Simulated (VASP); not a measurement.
# Ni (P6_3/mmc) in VASP: further runs, part 2 of 2

VASP 6.6.1. The steps go on from the part before.

## Step 3: Single point, LDA, collinear spin, ferromagnetic start (8.85 Å³/atom)

This run uses another cell than the first one, of 8.85 Å³/atom.

INCAR

```
  PREC = Accurate
  ENCUT = 520
  EDIFF = 1E-6
  ISMEAR = -1
  SIGMA = 0.05
  LREAL = False
  LASPH = True
  NELM = 150
  ALGO = Normal
  ISIF = 2
  LWAVE = False
  LCHARG = True
  ISPIN = 2
  MAGMOM = 0.629 0.629
  LORBIT = 11
  LMAXMIX = 4
  LELF = True
  LVHAR = True
  NBANDS = 21
```

KPOINTS

```
regular mesh
0
Gamma
  17 17 9
```

POSCAR

```
Ni
1.0
    2.3165443457      0.0000000000      0.0000000000
   -1.1582721728      2.0061862524      0.0000000000
    0.0000000000      0.0000000000      3.8070422023
Ni
2
Direct
    0.3333333333      0.6666666667      0.2500000000
    0.6666666667      0.3333333333      0.7500000000
```

Potentials or basis: VASP PAW LDA potentials, release 64 (Ni).

Launch:

```
> cat potpaw_LDA.64/Ni/POTCAR > POTCAR
> mpirun -np 1 vasp_std > vasp.out
```

OUTCAR:

```text
PREC = Accurate
   ENCUT = 520
   EDIFF = 1E-6
   ISMEAR = -1
   LREAL = False
   LASPH = True
   NELM = 150
   ISIF = 2
   ISPIN = 2
   LORBIT = 11

 ion  position               nearest neighbor table
   1  0.333  0.667  0.250-   2 2.33   2 2.33   2 2.33   2 2.33   2 2.33   2 2.33
   2  0.667  0.333  0.750-   1 2.33   1 2.33   1 2.33   1 2.33   1 2.33   1 2.33

  LATTYP: Found a hexagonal cell.
 ALAT       =     2.3165443457
 C/A-ratio  =     1.6434143423

  Lattice vectors:

 A1 = (   2.3165443457,   0.0000000000,   0.0000000000)
 A2 = (  -1.1582721728,   2.0061862524,   0.0000000000)
 A3 = (   0.0000000000,   0.0000000000,   3.8070422023)

Analysis of symmetry for initial positions (statically):
=====================================================================
 Subroutine PRICEL returns:
 Original cell was already a primitive cell.

 Routine SETGRP: Setting up the symmetry group for a
 hexagonal supercell.

 Subroutine GETGRP returns: Found 24 space group operations
 (whereof 12 operations were pure point group operations)
[... 769 lines left out ...]

 k-point     1 :       0.0000    0.0000    0.0000
  band No.  band energies     occupation
      1       1.8722      1.00000
      2       6.5968      1.00000
      3       9.9050      1.00000
      4      10.0230      1.00000
      5      10.0230      1.00000
      6      10.4143      1.00000
[... 565 lines left out ...]
     20      44.2513      0.00000
     21      45.3486      0.00000

 [... further k-points ...]
[... 5 lines left out ...]
  --------------------------------------------------------------------------------------
  -------------------------------------------------------------------------------------
  Total        4.8150317      4.8150317      4.7755196      0.0000000      0.0000000      0.0000000
  in kB      436.0237750    436.0237750    432.4457709      0.0000000      0.0000000      0.0000000
  external PRESSURE =     434.8311070 kB  Pullay stress =       0.0000000 kB

 VOLUME and BASIS-vectors are now :
 -----------------------------------------------------------------------------
  energy-cutoff  :      520.00
  volume of cell :       17.69
      direct lattice vectors                 reciprocal lattice vectors
     2.316544346  0.000000000  0.000000000     0.431677469  0.249229103  0.000000000
    -1.158272173  2.006186252  0.000000000     0.000000000  0.498458206  0.000000000
     0.000000000  0.000000000  3.807042202     0.000000000  0.000000000  0.262671110

 POSITION                                       TOTAL-FORCE (eV/Angst)
 -----------------------------------------------------------------------------------
     -0.00000      1.33746      0.95176         0.000000     -0.000000      0.000000
      1.15827      0.66873      2.85528        -0.000000      0.000000      0.000000
 -----------------------------------------------------------------------------------
    total drift:                                0.000000     -0.000000     -0.000000

  FREE ENERGIE OF THE ION-ELECTRON SYSTEM (eV)
  ---------------------------------------------------
  free  energy   TOTEN  =       -12.8314504253 eV

  energy  without entropy=      -12.8022356676  energy(sigma->0) =      -12.81684305

 total charge

# of ion       s       p       d       tot
------------------------------------------
    1        0.598   0.711   8.464   9.773
    2        0.598   0.711   8.464   9.773
--------------------------------------------------
tot          1.196   1.421  16.929  19.546

 magnetization (x)

# of ion       s       p       d       tot
------------------------------------------
    1       -0.004  -0.018   0.554   0.532
    2       -0.004  -0.018   0.554   0.532
--------------------------------------------------
tot         -0.008  -0.037   1.109   1.064
```

OSZICAR:

```text
N       E                     dE             d eps       ncg     rms          rms(c)
DAV:   1     0.923507056444E+02    0.92351E+02   -0.86852E+03 15329   0.142E+03
DAV:   2    -0.915449517718E+01   -0.10151E+03   -0.93454E+02 14075   0.242E+02
DAV:   3    -0.148987234147E+02   -0.57442E+01   -0.55338E+01 15828   0.642E+01
DAV:   4    -0.149670032679E+02   -0.68280E-01   -0.68233E-01 15906   0.661E+00
DAV:   5    -0.149687785737E+02   -0.17753E-02   -0.17752E-02 16028   0.108E+00    0.185E+01
DAV:   6    -0.132316978611E+02    0.17371E+01   -0.50891E+00 17234   0.528E+01    0.719E+00
DAV:   7    -0.128942836621E+02    0.33741E+00   -0.91108E-01 16821   0.194E+01    0.407E+00
DAV:   8    -0.128353038748E+02    0.58980E-01   -0.15074E-02 21808   0.244E+00    0.118E+00
DAV:   9    -0.128322316888E+02    0.30722E-02   -0.10711E-03 17421   0.285E-01    0.362E-01
DAV:  10    -0.128314939377E+02    0.73775E-03   -0.95502E-05 20267   0.105E-01    0.746E-02
DAV:  11    -0.128314512628E+02    0.42675E-04   -0.22664E-05 20563   0.518E-02    0.251E-02
DAV:  12    -0.128314504253E+02    0.83748E-06   -0.17031E-06 13894   0.124E-02
   1 F= -.12831450E+02 E0= -.12816843E+02  d E =-.292148E-01  mag=     1.0798
```

It took 58 s on 1 thread of AMD EPYC 9R45 (Zen 5), shared host; peak memory 0.16 GiB.

Results:

* Free energy: -12.8315 eV
* Pressure: 43.5 GPa
* Net moment: 1.08 μB per cell
* Site moments: Ni +0.53 μB
* Valence electrons inside the program's atomic spheres: Ni 9.77

Levels at points of the mesh, in eV from the Fermi level:
Spin up:
| k point | band 7 | band 8 | band 9 | band 10 | band 11 | band 12 | band 13 | band 14 | band 15 | band 16 |
| --- | --- | --- | --- | --- | --- | --- | --- | --- | --- | --- |
| (0.00, 0.00, 0.00) | -2.47 | -1.90 | -1.90 | -0.74 | -0.61 | -0.61 | 7.28 | 24.44 | 27.67 | 28.00 |
Spin down:
| k point | band 6 | band 7 | band 8 | band 9 | band 10 | band 11 | band 12 | band 13 | band 14 | band 15 |
| --- | --- | --- | --- | --- | --- | --- | --- | --- | --- | --- |
| (0.00, 0.00, 0.00) | -1.94 | -1.94 | -1.37 | -1.37 | -0.69 | -0.04 | -0.04 | 7.64 | 24.45 | 27.68 |

Caveat: the cell stands under pressure.

## Step 4: Single point, LDA, collinear spin, ferromagnetic start (9.25 Å³/atom)

This run uses another cell than the first one, of 9.25 Å³/atom.

INCAR

```
SYSTEM = Ni
ALGO = Normal ; EDIFF = 1E-6
ENCUT = 520 ; ISIF = 2
ISMEAR = -1 ; ISPIN = 2
LASPH = .TRUE. ; LCHARG = .TRUE.
LELF = .TRUE. ; LMAXMIX = 4
LORBIT = 11 ; LREAL = .FALSE.
LVHAR = .TRUE. ; LWAVE = .FALSE.
MAGMOM = 0.629 0.629 ; NBANDS = 21
NELM = 150 ; PREC = Accurate
SIGMA = 0.05
```

KPOINTS

```
k-points
0
G
  17 17 9
  0 0 0
```

POSCAR

```
Ni
1.0
    2.3511247326      0.0000000000      0.0000000000
   -1.1755623663      2.0361337459      0.0000000000
    0.0000000000      0.0000000000      3.8638721062
Ni
2
Direct
    0.3333333333      0.6666666667      0.2500000000
    0.6666666667      0.3333333333      0.7500000000
```

Launch:

```
> cat potpaw_LDA.64/Ni/POTCAR > POTCAR
> mpirun -np 1 vasp_std > vasp.out
```

It took 68 s on 1 thread of AMD EPYC 9R45 (Zen 5), shared host; peak memory 0.16 GiB.

Results (log left out):

```yaml
Free_energy: -13.0039 eV
Pressure: 25.6 GPa
Net_moment: 1.11 μB per cell
Site_moments: Ni +0.55 μB
Valence_electrons_inside_the_program's_atomic_spheres: Ni 9.66
```

Stress tensor (GPa, compression positive):
```
25.76  0.00  0.00
 0.00 25.76  0.00
 0.00  0.00 25.32
```

Levels at points of the mesh, in eV from the Fermi level:
Spin up:
| k point | band 9 | band 10 | band 11 | band 12 | band 13 | band 14 |
| --- | --- | --- | --- | --- | --- | --- |
| (0.00, 0.00, 0.00) | -1.82 | -0.66 | -0.61 | -0.61 | 6.89 | 24.09 |
Spin down:
```csv
k point,band 7,band 8,band 9,band 10,band 11,band 12,band 13,band 14
"(0.00, 0.00, 0.00)",-1.81,-1.27,-1.27,-0.61,-0.03,-0.03,7.25,24.08
```

Caveat: the cell stands under pressure.

## Step 5: Summary

| cell | k mesh | gap on the mesh (eV) | pressure (GPa) | moment (μB) |
| --- | --- | --- | --- | --- |
| a = 2.417, b = 2.417, c = 3.973 Å, angles 90.0, 90.0, 120.0°, 2 atoms | 14 × 14 × 8 | none | -0.2 | 1.07 |
| a = 2.317, b = 2.317, c = 3.807 Å, angles 90.0, 90.0, 120.0°, 2 atoms | 17 × 17 × 9 | none | 43.5 | 1.08 |
| a = 2.351, b = 2.351, c = 3.864 Å, angles 90.0, 90.0, 120.0°, 2 atoms | 17 × 17 × 9 | none | 25.6 | 1.11 |

Alike in all rows: task single point; level LDA; potentials or basis VASP PAW LDA potentials, release 64 (Ni); spin collinear, ferromagnetic start; cutoff (eV) 520; smearing fermi-dirac 0.05 eV.

Caveats: the cell stands under pressure (at least some runs).

Absolute energies hang on the potentials; compare differences alone.
